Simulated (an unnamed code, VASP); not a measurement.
# Two plane-wave programs on PbSe

```xyz
4
Lattice="2.1333 -6.1953 0.0000 2.1333 6.1953 0.0000 0.0000 0.0000 4.4505" Properties=species:S:1:pos:R:3 pbc="T T T"
Pb    2.1333   -1.6326    3.3379
Pb    2.1333    1.6326    1.1126
Se    2.1333   -4.4766    3.3379
Se    2.1333    4.4766    1.1126
```

Change from the starting cell: strain -0.0100 x Voigt [1, -1, 0, 0, 0, 0], atoms carried along.

Alike in both runs: task single point; functional LDA; k mesh 8 × 8 × 6; occupations gaussian, width 0.05 eV; no spin polarisation.

|  | VASP | unnamed code |
| --- | --- | --- |
| version | VASP 6.6.1 | unnamed code |
| potentials or method | VASP PAW LDA potentials, release 64 (Pb_d, Se) | scalar-relativistic, plane waves, PAW |
| plane-wave cutoff (eV) | 520 | 420 |
| valence electrons in the cell | 40 | 60 |

The unnamed code gave:

| Item | Value |
| --- | --- |
| gap on the k mesh at the Fermi level (eV) | 0.86 |
| least direct gap on the mesh (eV) | 1.07 |
| pressure (GPa) | -3.2 |
| traceless stress, the component that is largest in VASP (GPa) | 0.50 |
| rms of the force components (eV/Å) | 0.079 |

Problem. Estimate VASP's values.

Solution. gap on the k mesh at the Fermi level (eV): 0.85; least direct gap on the mesh (eV): 1.06; pressure (GPa): -3.1; traceless stress, the component that is largest in VASP (GPa): 0.50; rms of the force components (eV/Å): 0.070.

LDA's correlation is that of Perdew and Zunger in VASP and of Perdew and Wang (1992) in the unnamed code. Atom by atom the forces differ by 0.009 eV/Å (rms over components). VASP's potentials hold 40 valence electrons a cell and the unnamed code's 60, so a difference there can come from the potentials and not from the codes.

Spin-orbit coupling is off throughout.
